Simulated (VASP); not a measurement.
YbB2:

```
Yb B
1.0
     3.25030    0.00000    0.00000
    -1.62515    2.81484    0.00000
     0.00000    0.00000    3.73150
Yb B
1 2
Direct
  0.00000 0.00000 0.00000
  0.33333 0.66667 0.50000
  0.66667 0.33333 0.50000
```

| Property | Result |
| --- | --- |
| Program | VASP 6.6.1 |
| Task | relaxation of cell and atoms |
| Functional | LDA |
| Potentials or basis | VASP PAW PBE potentials, release 64 (Yb, B) |
| Cutoff | 600 eV |
| k mesh | 15 × 15 × 12 |
| Occupations | gaussian, width 0.1 eV |
| Spin | no spin polarisation |

At the start: pressure -6.9 GPa; volume 11.38 Å³/atom.

**Question.** How do energy, volume and symmetry change on relaxing?

**Answer.** Over 73 steps the energy falls by 15.2 meV/atom and the volume is 10.94 Å³/atom (-3.9 %); space group P6/mmm (No. 191, to 0.1 Å) before and after.

The path:
| step | energy change (eV) | largest force (eV/Å) | pressure (GPa) | volume (Å³) |
| --- | --- | --- | --- | --- |
| 1 | 0.0000 | 0.0000 | -6.94 | 34.14 |
| 3 | -0.0412 | 0.0000 | 0.17 | 32.66 |
| 5 | -0.0413 | 0.0000 | 2.43 | 32.57 |
| 7 | -0.0396 | 0.0000 | -2.92 | 33.45 |
| 9 | -0.0433 | 0.0000 | -1.14 | 33.10 |
| 11 | -0.0435 | 0.0000 | -0.97 | 33.00 |
| 13 | -0.0455 | 0.0000 | -0.20 | 32.88 |
| 15 | -0.0456 | 0.0000 | -0.32 | 32.91 |
| 17 | -0.0456 | 0.0000 | -0.38 | 32.91 |
| 19 | -0.0454 | 0.0000 | 0.55 | 32.69 |
| 21 | -0.0457 | 0.0000 | 0.15 | 32.81 |
| 23 | -0.0457 | 0.0000 | -0.75 | 32.80 |
| 25 | -0.0457 | 0.0000 | 0.37 | 32.79 |
| 27 | -0.0457 | 0.0000 | 0.30 | 32.80 |
| 29 | -0.0457 | 0.0000 | 0.08 | 32.80 |
| 31 | -0.0457 | 0.0000 | 0.25 | 32.83 |
| 33 | -0.0457 | 0.0000 | -1.28 | 32.88 |
| 35 | -0.0457 | 0.0000 | 0.02 | 32.83 |
| 37 | -0.0457 | 0.0000 | 0.21 | 32.82 |
| 39 | -0.0457 | 0.0000 | -0.32 | 32.83 |
| 41 | -0.0457 | 0.0000 | -0.34 | 32.83 |
| 43 | -0.0457 | 0.0000 | -0.12 | 32.83 |
| 45 | -0.0457 | 0.0000 | 0.17 | 32.82 |
| 47 | -0.0457 | 0.0000 | 0.11 | 32.82 |
| 49 | -0.0457 | 0.0000 | 0.01 | 32.82 |
| 51 | -0.0457 | 0.0000 | -0.38 | 32.82 |
| 53 | -0.0457 | 0.0000 | -0.56 | 32.82 |
| 55 | -0.0457 | 0.0000 | -0.03 | 32.82 |
| 57 | -0.0457 | 0.0000 | -0.42 | 32.82 |
| 59 | -0.0457 | 0.0000 | -0.03 | 32.82 |
| 61 | -0.0457 | 0.0000 | -0.44 | 32.82 |
| 63 | -0.0457 | 0.0000 | -1.10 | 32.82 |
| 65 | -0.0457 | 0.0000 | -0.27 | 32.82 |
| 67 | -0.0457 | 0.0000 | -0.42 | 32.82 |
| 69 | -0.0457 | 0.0000 | -0.25 | 32.82 |
| 71 | -0.0457 | 0.0000 | -0.44 | 32.82 |
| 73 | -0.0457 | 0.0000 | 0.00 | 32.82 |

Final structure:
```
Yb B
1.0
     3.17264    0.00000    0.00000
    -1.58632    2.74759    0.00000
     0.00000    0.00000    3.76523
Yb B
1 2
Cartesian
  0.0000 0.0000 0.0000
  0.0000 1.8317 1.8826
  1.5863 0.9159 1.8826
```

Caveat: the PAW data sets were made with another functional, which shifts forces and pressure a little.

Time and hardware: the LDA cell relaxation behind this (3 atoms in its input) took 51 min on one MPI rank of AMD EPYC 9R45 (Zen 5). Launch command: `mpirun -np 1 vasp_std > vasp.out`. The host was shared, so the time is rough.
